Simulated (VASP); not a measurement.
# Al16CuN16 (a cell with a defect) in VASP: single point with PBE

Aim: the single point of Al16CuN16 (a cell with a defect) with PBE.

All numbers are computed with VASP 6.6.1; they aren't measurements. Logs are shortened: lines on timing, memory, paths and dates and some standing lists are left out, and cuts for length are marked.

### 1 The cell of the first run

The cell holds a defect, 33 atoms: a = 6.260 Å, b = 6.260 Å, c = 10.036 Å, α = 90.00°, β = 90.00°, γ = 120.00°.

### 2 Single point, PBE

Contents of INCAR:

```
SYSTEM = Al16CuN16
  ALGO = Normal
  EDIFF = 1E-6
  ENCUT = 520
  GGA = PE
  GGA_COMPAT = .False.
  ISIF = 2
  ISMEAR = -1
  LASPH = .True.
  LCHARG = .False.
  LREAL = Auto
  LWAVE = .False.
  NBANDS = 92
  NELECT = 138.0
  NELM = 120
  PREC = Accurate
  SIGMA = 0.01
```

Contents of KPOINTS:

```
k-points
0
Gamma
  1 1 1
  0 0 0
```

Contents of POSCAR:

```
Al16CuN16
1.0
    6.2604124029      0.0000000578      0.0000000000
   -3.1302062515      5.4216761502      0.0000000000
    0.0000000000      0.0000000000     10.0361163407
Al N Cu
16 16 1
Direct
    0.3463843750      0.1724777395      0.2377095991
    0.1755253209      0.3497378885      0.5068617490
    0.3341817271      0.1663034434      0.7498920863
    0.1669177147      0.3330555429      0.9965111779
    0.3334367487      0.6661095487      0.2467371116
    0.1742438355      0.8253987310      0.5072884048
    0.3338797707      0.6659330179      0.7539876625
    0.1667003082      0.8328934595      0.9963991337
    0.8280636018      0.1713991366      0.2381075484
    0.6674816665      0.3322902180      0.5020884603
    0.8339878436      0.1657093091      0.7499066725
    0.6668859555      0.3328029759      0.9902622665
    0.8271356009      0.6533273803      0.2378314630
    0.6500574251      0.8242248861      0.5067614150
    0.8335504420      0.6655735175      0.7498953236
    0.6665569143      0.8327139055      0.9965189492
    0.3430251990      0.1758236060      0.4382295722
    0.1693556434      0.3329114671      0.1868909178
    0.3311282381      0.1668292089      0.9380217169
    0.1692933376      0.3333532386      0.6915334312
    0.3315177069      0.6680719097      0.4372593830
    0.1687127071      0.8308235309      0.1863033085
    0.3322224590      0.6673359822      0.9400879120
    0.1690931133      0.8308172284      0.6917406974
    0.8283403408      0.1711992583      0.4382038106
    0.6685281424      0.3311747350      0.1792576095
    0.8329903973      0.1665850939      0.9381417642
    0.6685705560      0.3311198896      0.6900859139
    0.8237054813      0.6566020469      0.4381067887
    0.6665651226      0.8301380985      0.1868747810
    0.8327344336      0.6684592116      0.9379923540
    0.6664653827      0.8302992408      0.6914797079
    0.0017777683     -0.0013899964      0.3759446025
```

Potentials or basis: VASP PAW PBE potentials, release 64 (Al, N, Cu).

The run is started by

```
$ cat potpaw_PBE.64/Al/POTCAR potpaw_PBE.64/N/POTCAR potpaw_PBE.64/Cu/POTCAR > POTCAR
$ mpirun -np 1 vasp_gam > vasp.out
```

OUTCAR:

```text
SYSTEM = Al16CuN16
   EDIFF = 1E-6
   ENCUT = 520
   GGA = PE
   ISIF = 2
   ISMEAR = -1
   LASPH = .True.
   LREAL = Auto
   NELECT = 138.0
   NELM = 120
   PREC = Accurate

 ion  position               nearest neighbor table
   1  0.346  0.172  0.238-  26 1.84  18 1.90  22 1.92  17 2.01  33 2.33  13 3.01   9 3.02  12 3.03
                             8 3.04   4 3.04   5 3.13   5 3.13  10 3.17   9 3.24  13 3.25   2 3.30
   2  0.176  0.350  0.507-  20 1.86  21 1.86  17 1.98  25 2.00  33 2.31  14 2.97   6 2.98   7 3.01
                            11 3.06   3 3.07   5 3.12  10 3.13  10 3.14   6 3.28  14 3.29   9 3.29
   3  0.334  0.166  0.750-  19 1.89  20 1.89  28 1.91  24 1.91  12 3.01   6 3.06   8 3.06   2 3.07
                             4 3.07  10 3.07  15 3.13   7 3.13  11 3.13  11 3.13   7 3.13  15 3.13
   4  0.167  0.333  0.997-  19 1.89  23 1.90  27 1.90  18 1.91   7 3.03   9 3.04   1 3.04  11 3.06
                             3 3.07   5 3.09  16 3.13   8 3.13  12 3.13   8 3.13  12 3.13  16 3.13
   5  0.333  0.666  0.247-  22 1.89  30 1.90  18 1.90  21 1.91   4 3.09  16 3.09   8 3.10  14 3.12
                             2 3.12   1 3.13   9 3.13  13 3.13   9 3.13  13 3.13   1 3.13   6 3.13
   6  0.174  0.825  0.507-  21 1.84  24 1.85  17 2.02  29 2.02  33 2.29   2 2.98  14 2.98   7 3.02
                            15 3.06   3 3.06  10 3.13  10 3.13   5 3.13  14 3.28   2 3.28  13 3.29
   7  0.334  0.666  0.754-  23 1.87  24 1.89  20 1.91  32 1.91   2 3.01  14 3.02   6 3.02  16 3.03
                             4 3.03   8 3.03   3 3.13  15 3.13  11 3.13  11 3.13  15 3.13   3 3.13
   8  0.167  0.833  0.996-  23 1.88  19 1.90  31 1.90  22 1.91   7 3.03   1 3.04  13 3.04  15 3.06
                             3 3.06   5 3.10  16 3.13   4 3.13  12 3.13   4 3.13  16 3.13  12 3.13
   9  0.828  0.171  0.238-  26 1.83  30 1.92  18 1.92  25 2.01  33 2.33   1 3.02  13 3.02  12 3.04
[... 19 lines left out ...]
  21  0.332  0.668  0.437-   6 1.84   2 1.86  14 1.86   5 1.91
  22  0.169  0.831  0.186-   5 1.89   8 1.91  13 1.92   1 1.92
  23  0.332  0.667  0.940-   7 1.87   8 1.88   4 1.90  16 1.90
  24  0.169  0.831  0.692-   6 1.85   7 1.89   3 1.91  15 1.91
  25  0.828  0.171  0.438-  10 1.86  33 1.98  14 2.00   2 2.00   9 2.01
  26  0.669  0.331  0.179-   9 1.83   1 1.84  13 1.84  12 1.90
  27  0.833  0.167  0.938-  12 1.88  11 1.89  16 1.90   4 1.90
  28  0.669  0.331  0.690-  10 1.89  11 1.89   3 1.91  15 1.91
  29  0.824  0.657  0.438-  10 1.87  33 1.96  14 1.97  13 2.01   6 2.02
  30  0.667  0.830  0.187-  13 1.90   5 1.90  16 1.91   9 1.92
  31  0.833  0.668  0.938-  16 1.89  15 1.89  12 1.89   8 1.90
  32  0.666  0.830  0.691-  14 1.86  15 1.89   7 1.91  11 1.91
  33  0.002  0.999  0.376-  17 1.95  29 1.96  25 1.98   6 2.29   2 2.31  14 2.32   1 2.33  13 2.33
                             9 2.33

  LATTYP: Found a hexagonal cell.
 ALAT       =     6.2604124029
 C/A-ratio  =     1.6031078617

  Lattice vectors:

 A1 = (   6.2604124029,   0.0000000578,   0.0000000000)
 A2 = (  -3.1302062515,   5.4216761502,   0.0000000000)
 A3 = (   0.0000000000,   0.0000000000,  10.0361163407)
[... 179 lines left out ...]
   EFERMI =   0.00;   METHOD = LEGACY
   ISMEAR =    -1;   SIGMA  =   0.01  broadening in eV -4-tet -1-fermi 0-gaus
   EFERMI_NEDOS =   21; number of points for ismear=-14 and -15
   IALGO  =     38    algorithm
   IMIX   =      4    mixing-type and parameters
     AMIX     =   0.40;   BMIX     =  1.00
     AMIX_MAG =   1.60;   BMIX_MAG =  1.00
  volume/ion in A,a.u.               =      10.32        69.66
  Fermi-wavevector in a.u.,A,eV,Ry     =   1.211343  2.289106 19.964533  1.467352
  Thomas-Fermi vector in A             =   2.346861
   LORBIT       =      0    0 simple, 1 ext, 2 COOP (PROOUT), +10 PAW based schemes
   GGA     = PE    functional components
   LHFCALC =     F    Hartree Fock is set to
   AEXX    =    0.0000 exact exchange contribution
   IVDW    =     0    specifies the selected vdW correction
   LEPSILON=     F    determine dielectric tensor
   LRPA    =     F    only Hartree local field effects (RPA)
 non-spin polarized calculation
  energy-cutoff  :      520.00
  volume of cell :      340.65
 maximum number of plane-waves:      4582
 NGX is ok and might be reduce to    48

 number of electron     137.9999997 magnetization

 Free energy of the ion-electron system (eV)
  ---------------------------------------------------
  ext. energy  EPLUGINS =         0.00000000
  ---------------------------------------------------
  free energy    TOTEN  =      -235.46941998 eV

  energy without entropy =     -235.46941998  energy(sigma->0) =     -235.46941998

 E-fermi :   7.3305     XC(G=0): -10.9538

 val. band max:        7.0440945717   @ k =   0.0000   0.0000   0.0000
 cond. band min:      10.2234831498   @ k =   0.0000   0.0000   0.0000
 fundamental gap:      3.1793885781
 Fermi energy:         7.3305123444

 k-point     1 :       0.0000    0.0000    0.0000
  band No.  band energies     occupation
      1      -8.7561      2.00000
      2      -7.8796      2.00000
      3      -7.7978      2.00000
      4      -6.8592      2.00000
      5      -6.8431      2.00000
      6      -6.8119      2.00000
[... 73 lines left out ...]
     80      12.1860      0.00000
     81      12.2132      0.00000
 [bands above 81 left out]

------------------------ aborting loop because EDIFF is reached ----------------------------------------

  FORCE on cell =-STRESS in cart. coord.  units (eV):
  Direction    XX          YY          ZZ          XY          YZ          ZX
  --------------------------------------------------------------------------------------
  -------------------------------------------------------------------------------------
  Total       13.4899254     11.8744287    -12.8252777     -1.3607674     -0.0439880      0.0901191
  in kB       63.4479982     55.8497328    -60.3219199     -6.4001814     -0.2068914      0.4238626
  external PRESSURE =      19.6586037 kB  Pullay stress =       0.0000000 kB

 VOLUME and BASIS-vectors are now :
 -----------------------------------------------------------------------------
  energy-cutoff  :      520.00
  volume of cell :      340.65
      direct lattice vectors                 reciprocal lattice vectors
     6.260412403  0.000000058  0.000000000     0.159733885  0.092222403  0.000000000
    -3.130206252  5.421676150  0.000000000    -0.000000002  0.184444804  0.000000000
     0.000000000  0.000000000 10.036116341     0.000000000  0.000000000  0.099640136

 POSITION                                       TOTAL-FORCE (eV/Angst)
 -----------------------------------------------------------------------------------
      1.62862      0.93512      2.38568         0.073194     -0.078665     -0.485676
      0.00411      1.89617      5.08692        -0.087640      0.103454     -0.475083
      1.57155      0.90164      7.52600         0.089882     -0.080541     -0.437341
      0.00244      1.80572     10.00110        -0.123394      0.023158     -0.352147
      0.00239      3.61143      2.47628         0.139597     -0.084596     -0.392467
     -1.49283      4.47504      5.09121        -0.045723      0.029872     -0.438761
[... 25 lines left out ...]
      1.57334      4.50161      6.93977        -0.193511      0.105467      0.505881
     -3.11473      5.41414      3.77302        -0.124272      0.046061      0.228624
 -----------------------------------------------------------------------------------
    total drift:                                0.006055     -0.010629     -0.008206

  FREE ENERGIE OF THE ION-ELECTRON SYSTEM (eV)
  ---------------------------------------------------
  free  energy   TOTEN  =      -235.4694199831 eV

  energy  without entropy=     -235.4694199831  energy(sigma->0) =     -235.46941998
```

Wall time 99 s (1 thread of Intel Xeon 8481C, shared host); peak memory 0.42 GiB.

What came out:

```yaml
Free_energy: -235.4694 eV
Largest_force: 0.759 eV/Å
```

Forces in eV/Å, atoms in the order of the input:
```
Al   0.073 -0.079 -0.486
Al  -0.088  0.103 -0.475
Al   0.090 -0.081 -0.437
Al  -0.123  0.023 -0.352
Al   0.140 -0.085 -0.392
Al  -0.046  0.030 -0.439
Al   0.112 -0.065 -0.501
Al  -0.155  0.086 -0.385
Al   0.174 -0.099 -0.485
Al  -0.170  0.088 -0.734
Al   0.132 -0.081 -0.429
Al  -0.124  0.068 -0.338
Al   0.103 -0.026 -0.489
Al  -0.138  0.020 -0.472
Al   0.112 -0.041 -0.439
Al  -0.085  0.087 -0.354
N    0.245 -0.198  0.562
N   -0.215  0.042  0.281
N    0.230 -0.086  0.417
N   -0.176  0.112  0.508
N    0.153 -0.083  0.529
N   -0.252  0.150  0.366
N    0.183 -0.101  0.570
N   -0.184  0.099  0.504
N    0.184 -0.102  0.488
N   -0.200  0.115  0.204
N    0.176 -0.099  0.400
N   -0.182  0.110  0.382
N    0.301 -0.082  0.559
N   -0.145  0.169  0.283
N    0.195 -0.148  0.419
N   -0.194  0.105  0.506
Cu  -0.124  0.046  0.229
```

Caveat: the k points lie up to 1.16 Å⁻¹ apart, too coarse for converged energies, forces and pressures; the cell carries a net charge on a neutralising background, which shifts energy and pressure; the cell is charged against a uniform background, so pressure and absolute levels hang on convention.
